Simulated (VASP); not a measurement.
A run of VASP 6.6.1 is set up as follows.

Contents of INCAR:

```
SYSTEM = CmTlS2
PREC = Accurate ; ENCUT = 500
EDIFF = 1E-7 ; ISMEAR = 0
SIGMA = 0.05 ; LREAL = .False.
LASPH = .True. ; NELM = 200
ALGO = Normal ; ISIF = 4
LWAVE = .False. ; LCHARG = .False.
ISPIN = 2 ; MAGMOM = 0 7.46 -0.04 -0.04
LORBIT = 11 ; LMAXMIX = 6
LDAU = .True. ; LDAUTYPE = 2
LDAUL = -1 3 -1 ; LDAUU = 0 4 0
LDAUJ = 0 0 0 ; LDAUPRINT = 1
GGA = PE ; IBRION = 2
NSW = 60 ; EDIFFG = -0.01
GGA_COMPAT = .False. ; NELMIN = 4
```

Contents of KPOINTS:

```
Automatic mesh
0
Gamma
  6 6 6
  0 0 0
```

The input POSCAR:

```
CmTlS2
1.0
    2.1264444008      1.2277032472      7.7719678192
   -2.1264444008      1.2277032472      7.7719678192
    0.0000000000     -2.4554064945      7.7719678192
Tl Cm S
1 1 2
Direct
    0.5000000000      0.5000000000      0.5000000000
    0.0000000000      0.0000000000      0.0000000000
    0.2694573478      0.2694573478      0.2694573478
    0.7305426522      0.7305426522      0.7305426522
```

Potentials or basis: VASP PAW PBE potentials, release 64 (Tl_d, Cm, S).

Run with:

```console
$ cat potpaw_PBE.64/Tl_d/POTCAR potpaw_PBE.64/Cm/POTCAR potpaw_PBE.64/S/POTCAR > POTCAR
$ mpirun -np 1 vasp_std > vasp.out
```

(1) Predict the site moments.

(2) Predict the net moment.

Results:

(1) Tl -0.00; Cm +6.86; S -0.04 μB.

(2) 7.00 μB per cell.

Caveat: the magnetic or orbital state may not be the lowest.

Cost: the PBE+U cell relaxation behind this (4 atoms in its input) took 1.8 h of wall time on one MPI rank of Intel Xeon 8259CL. The host was shared with other jobs.
